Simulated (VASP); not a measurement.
Input of a VASP 6.6.1 run:

Contents of INCAR:

```
SYSTEM = La2Ag2Sb5
PREC = Accurate
ENCUT = 520
EDIFF = 1E-6
ISMEAR = 0
SIGMA = 0.1
LREAL = .FALSE.
LASPH = .TRUE.
NELM = 100
ALGO = Normal
ISIF = 2
LWAVE = .FALSE.
LCHARG = .FALSE.
GGA = PE
IVDW = 13
NBANDS = 44
```

Contents of KPOINTS:

```
regular mesh
0
G
  3 3 2
  0 0 0
```

POSCAR

```
La2Ag2Sb5
1.0
    4.3806900000     -0.0044630000      0.0080240000
   -0.0044630000      4.3568010000     -0.0222230000
    0.0198560000     -0.0549950000     10.7896410000
Ag La Sb
2 2 5
Direct
    0.7288814075      0.2123174802      0.9687792010
    0.2730409697      0.7293470131     -0.0125790656
    0.2355238086      0.2667863333      0.7664118713
    0.7659435263      0.7823467203      0.2232306117
    0.2330187420      0.2217160604      0.3363540505
    0.7546165683      0.7668564566      0.7014114564
    0.7536200588      0.2474212139      0.5019835594
    0.2543690769      0.7258327648      0.4968936524
    0.2167772752      0.2461300329      0.0969196590
```

Potentials or basis: VASP PAW PBE potentials, release 64 (Ag, La, Sb).

Command:

```bash
$ cat potpaw_PBE.64/Ag/POTCAR potpaw_PBE.64/La/POTCAR potpaw_PBE.64/Sb/POTCAR > POTCAR
$ mpirun -np 1 vasp_std > vasp.out
```

(1) Estimate the largest force.

(2) Estimate the pressure.

(3) Estimate the dispersion energy per atom.

Answers

(1) 2.341 eV/Å.

(2) 18.6 GPa.

(3) -0.570 eV.

Caveat: the k points lie up to 0.48 Å⁻¹ apart.

The PBE+D4 single point behind this (9 atoms in its input) took 2.9 min of wall time on one MPI rank of Intel Xeon Platinum 8259CL (Skylake/Cascade Lake). The host was shared with other jobs, which can slow a run.
